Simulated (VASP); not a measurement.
# Ru (P6_3/mmc) in VASP: single point with LDA

Aim: the single point of Ru with LDA.

Program: VASP 6.6.1. These are calculated values, not measurements. Logs are shortened: lines on timing, memory, paths and dates and some standing lists are left out, and cuts for length are marked.

**1. The cell of the first run**

It takes space group P6_3/mmc (No. 194, hexagonal). Conventional cell: a = 2.674 Å, b = 2.674 Å, c = 4.227 Å, α = 90.00°, β = 90.00°, γ = 120.00°. Within 3.5 Å of Ru (site symmetry -6m2) lie 12 Ru at 2.62 to 2.67 Å.

**2. Single point, LDA**

File INCAR:

```
ALGO = Normal
EDIFF = 1E-6
ENCUT = 500
GGA_COMPAT = F
ISIF = 2
ISMEAR = 0
LASPH = T
LCHARG = F
LREAL = F
LWAVE = F
NBANDS = 21
NELM = 120
PREC = Accurate
SIGMA = 0.1
```

File KPOINTS:

```
k-points
0
Gamma
  18 18 10
```

File POSCAR:

```
Ru
1.0
    2.6740711064      0.0000000000      0.0000000000
   -1.3370355532      2.3158135097      0.0000000000
    0.0000000000      0.0000000000      4.2267519246
Ru
2
Direct
    0.3333333333      0.6666666667      0.2500000000
    0.6666666667      0.3333333333      0.7500000000
```

Potentials or basis: VASP PAW LDA potentials, release 64 (Ru_pv).

Launch:

```
cat potpaw_LDA.64/Ru_pv/POTCAR > POTCAR
mpirun -np 1 vasp_std > vasp.out
```

OUTCAR:

```text
EDIFF = 1E-6
   ENCUT = 500
   ISIF = 2
   ISMEAR = 0
   LASPH = T
   LREAL = F
   NELM = 120
   PREC = Accurate

 ion  position               nearest neighbor table
   1  0.333  0.667  0.250-   2 2.62   2 2.62   2 2.62   2 2.62   2 2.62   2 2.62
   2  0.667  0.333  0.750-   1 2.62   1 2.62   1 2.62   1 2.62   1 2.62   1 2.62

  LATTYP: Found a hexagonal cell.
 ALAT       =     2.6740711064
 C/A-ratio  =     1.5806430556

  Lattice vectors:

 A1 = (   2.6740711064,   0.0000000000,   0.0000000000)
 A2 = (  -1.3370355532,   2.3158135097,   0.0000000000)
 A3 = (   0.0000000000,   0.0000000000,   4.2267519246)

Analysis of symmetry for initial positions (statically):
=====================================================================
 Subroutine PRICEL returns:
 Original cell was already a primitive cell.

 Routine SETGRP: Setting up the symmetry group for a
 hexagonal supercell.

 Subroutine GETGRP returns: Found 24 space group operations
 (whereof 12 operations were pure point group operations)
 out of a pool of 24 trial point group operations.

The static configuration has the point symmetry D_3d.
 The point group associated with its full space group is D_6h.

Analysis of symmetry for dynamics (positions and initial velocities):
=====================================================================
 Subroutine PRICEL returns:
 Original cell was already a primitive cell.

 Routine SETGRP: Setting up the symmetry group for a
 hexagonal supercell.

 Subroutine GETGRP returns: Found 24 space group operations
 (whereof 12 operations were pure point group operations)
 out of a pool of 24 trial point group operations.

The dynamic configuration has the point symmetry D_3d.
 The point group associated with its full space group is D_6h.

 Subroutine INISYM returns: Found 24 space group operations
 (whereof 12 operations are pure point group operations),
 and found     1 'primitive' translations

----------------------------------------------------------------------------------------

                                     Primitive cell

  volume of cell :      26.1748

  direct lattice vectors                    reciprocal lattice vectors
     2.674071106  0.000000000  0.000000000     0.373961634  0.215906850  0.000000000
    -1.337035553  2.315813510  0.000000000     0.000000000  0.431813700  0.000000000
[... 74 lines left out ...]
   NGXF,Y,Z  is equivalent  to a cutoff of  24.87, 24.87, 25.17 a.u.
 SYSTEM =  unknown system
   PREC   = accura    normal or accurate (medium, high low for compatibility)
   ISTART =      0    job   : 0-new  1-cont  2-samecut
   ICHARG =      2    charge: 1-file 2-atom 10-const
   ISPIN  =      1    spin polarized calculation?
   LNONCOLLINEAR =      F non collinear calculations
   LSORBIT =      F    spin-orbit coupling
   LASPH  =      T    aspherical Exc in radial PAW
   ENCUT  =  500.0 eV  36.75 Ry    6.06 a.u.   4.88  4.88  7.71*2*pi/ulx,y,z
   NELM   =    120;   NELMIN=  2; NELMDL= -5     # of ELM steps
   EDIFF  = 0.1E-05   stopping-criterion for ELM
   LREAL  =      F    real-space projection
   EDIFFG = 0.1E-04   stopping-criterion for IOM
   NSW    =      0    number of steps for IOM
   IBRION =     -1    ionic relax: 0-MD 1-quasi-New 2-CG
   NFREE  =      0    steps in history (QN), initial steepest desc. (CG)
   ISIF   =      2    stress and relaxation
   ISYM   =      2    0-nonsym 1-usesym 2-fastsym
   POTIM  = 0.5000    time-step for ionic-motion
   TEBEG  =    0.0;   TEEND  =   0.0 temperature during run
   PSTRESS=    0.0 pullay stress
   NELECT =      28.0000    total number of electrons
   NUPDOWN=      -1.0000    fix difference up-down
   EMIN   =  10.00;   EMAX   =-10.00  energy-range for DOS
   EFERMI =   0.00;   METHOD = LEGACY
   ISMEAR =     0;   SIGMA  =   0.10  broadening in eV -4-tet -1-fermi 0-gaus
   EFERMI_NEDOS =   21; number of points for ismear=-14 and -15
   IALGO  =     38    algorithm
   IMIX   =      4    mixing-type and parameters
     AMIX     =   0.40;   BMIX     =  1.00
     AMIX_MAG =   1.60;   BMIX_MAG =  1.00
  volume/ion in A,a.u.               =      13.09        88.32
  Fermi-wavevector in a.u.,A,eV,Ry     =   1.674299  3.163967 38.140911  2.803278
  Thomas-Fermi vector in A             =   2.759119
   LORBIT       =      0    0 simple, 1 ext, 2 COOP (PROOUT), +10 PAW based schemes
   GGA     = CA    functional components
   LHFCALC =     F    Hartree Fock is set to
   AEXX    =    0.0000 exact exchange contribution
   IVDW    =     0    specifies the selected vdW correction
   LEPSILON=     F    determine dielectric tensor
   LRPA    =     F    only Hartree local field effects (RPA)
 non-spin polarized calculation
 Gauss-broadening in eV      SIGMA  =   0.10
  energy-cutoff  :      500.00
  volume of cell :       26.17
 maximum number of plane-waves:       693
 NGX is ok and might be reduce to    20

 number of electron      27.9999992 magnetization

 Free energy of the ion-electron system (eV)
  ---------------------------------------------------
  ext. energy  EPLUGINS =         0.00000000
  ---------------------------------------------------
  free energy    TOTEN  =       -21.39364283 eV

  energy without entropy =      -21.38506868  energy(sigma->0) =      -21.38935576

 E-fermi :  13.3760     XC(G=0): -14.6069

 val. band max:       13.3739438257   @ k =   0.1667   0.1111   0.3000
 cond. band min:      13.3943156830   @ k =   0.4444   0.1111   0.5000
 fundamental gap:      0.0203718573
 Fermi energy:        13.3760405366

 k-point     1 :       0.0000    0.0000    0.0000
  band No.  band energies     occupation
      1     -30.2283      2.00000
      2     -29.1550      2.00000
      3     -29.1550      2.00000
      4     -28.9602      2.00000
      5     -28.9602      2.00000
      6     -28.9137      2.00000
[... 565 lines left out ...]
     20      23.3266      0.00000
     21      24.8311      0.00000

 [... further k-points ...]
[... 5 lines left out ...]
  --------------------------------------------------------------------------------------
  -------------------------------------------------------------------------------------
  Total        0.1529568      0.1529568      0.1625930     -0.0000000      0.0000000      0.0000000
  in kB        9.3625930      9.3625930      9.9524326     -0.0000000      0.0000000      0.0000000
  external PRESSURE =       9.5592062 kB  Pullay stress =       0.0000000 kB

 VOLUME and BASIS-vectors are now :
 -----------------------------------------------------------------------------
  energy-cutoff  :      500.00
  volume of cell :       26.17
      direct lattice vectors                 reciprocal lattice vectors
     2.674071106  0.000000000  0.000000000     0.373961634  0.215906850  0.000000000
    -1.337035553  2.315813510  0.000000000     0.000000000  0.431813700  0.000000000
     0.000000000  0.000000000  4.226751925     0.000000000  0.000000000  0.236588288

 POSITION                                       TOTAL-FORCE (eV/Angst)
 -----------------------------------------------------------------------------------
     -0.00000      1.54388      1.05669        -0.000000      0.000000      0.000000
      1.33704      0.77194      3.17006         0.000000     -0.000000      0.000000
 -----------------------------------------------------------------------------------
    total drift:                               -0.000000      0.000000     -0.000000

  FREE ENERGIE OF THE ION-ELECTRON SYSTEM (eV)
  ---------------------------------------------------
  free  energy   TOTEN  =       -21.3936428329 eV

  energy  without entropy=      -21.3850686819  energy(sigma->0) =      -21.38935576
```

It took 66 s on 1 thread of Intel Xeon 8481C, shared host; peak memory 0.2 GiB.

What came out:

- Free energy: -21.3936 eV
- Pressure: 1.0 GPa
- Band gap on the k mesh: zero (bands 14 and 15 overlap by 3.32 eV)

The gap in the log of VASP goes by the Fermi energy; the results here count the filled bands.